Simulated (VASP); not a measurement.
A run of VASP 6.6.1 is set up as follows.

INCAR

```
SYSTEM = Zn9O8
ALGO     = Normal         ! electronic algorithm
EDIFF    = 1E-6           ! SCF threshold, eV
ENCUT    = 520            ! plane-wave cutoff, eV
GGA      = PE             ! functional
ISIF     = 2              ! what is computed and relaxed
ISMEAR   = -1             ! smearing method
IVDW     = 12             ! dispersion correction
LASPH    = .True.         ! aspherical terms in the spheres
LCHARG   = .True.         ! write CHGCAR
LELF     = .True.         ! ELF
LREAL    = Auto         
LVHAR    = .True.       
LWAVE    = .False.        ! write WAVECAR
NBANDS   = 92             ! bands
NELM     = 60             ! most SCF steps
PREC     = Accurate       ! precision mode
SIGMA    = 0.05           ! smearing width, eV
```

KPOINTS

```
k-points
0
Gamma
  2 2 2
  0 0 0
```

The input POSCAR:

```
Zn9O8
1.0
   -3.2533000000     -5.6348810000      0.0000000000
    4.8799500000     -2.8174400000      0.0000000000
    0.0000000000      0.0000000000      5.2073000000
Zn O
9 8
Direct
    0.5348975503      0.3207578357      0.0246960997
    0.5219509396      0.6853273070      0.4412267394
    0.1389623601      0.9145762243      0.0475870413
    0.3458867096      0.0998316032      0.5087857431
   -0.0146432095      0.3250158806      0.0094674783
   -0.0618668528      0.6974105406      0.4220997446
    0.6835142839      0.8485285750     -0.0810784860
    0.8367620819      0.2732073241      0.5444856259
    0.1901267944      0.5336611032      0.7085053675
    0.6141081472      0.3643639863      0.3601098458
    0.4572101362      0.5984777992      0.8279530659
    0.2284537946      0.8029239500      0.3511032589
    0.3360117983      0.0875310573      0.8473873216
    0.0733072851      0.2125412331      0.3148656693
   -0.0647582231      0.6310355788      0.9929906093
    0.6987648468      0.9365037912      0.4449906862
    0.7623348548      0.1627483854      0.8742342481
```

Potentials or basis: VASP PAW PBE potentials, release 64 (Zn, O).

Command:

```console
$ cat potpaw_PBE.64/Zn/POTCAR potpaw_PBE.64/O/POTCAR > POTCAR
$ mpirun -np 1 vasp_std > vasp.out
```

Task: Estimate the band gap on the k mesh.

Result: 0.52 eV.

Task: What does it give for the largest force?

Result: 5.218 eV/Å.

Task: What does it give for the pressure?

Result: 16.2 GPa.

Stress tensor (GPa, compression positive):
```
18.42 -3.77 -2.08
-3.77  8.85  0.47
-2.08  0.47 21.24
```

Caveat: the k points lie up to 0.60 Å⁻¹ apart.

The PBE+D3(BJ) single point behind this (17 atoms in its input) took 3.6 min of wall time on one MPI rank of Intel Xeon Platinum 8259CL (Skylake/Cascade Lake). The host was shared with other jobs.
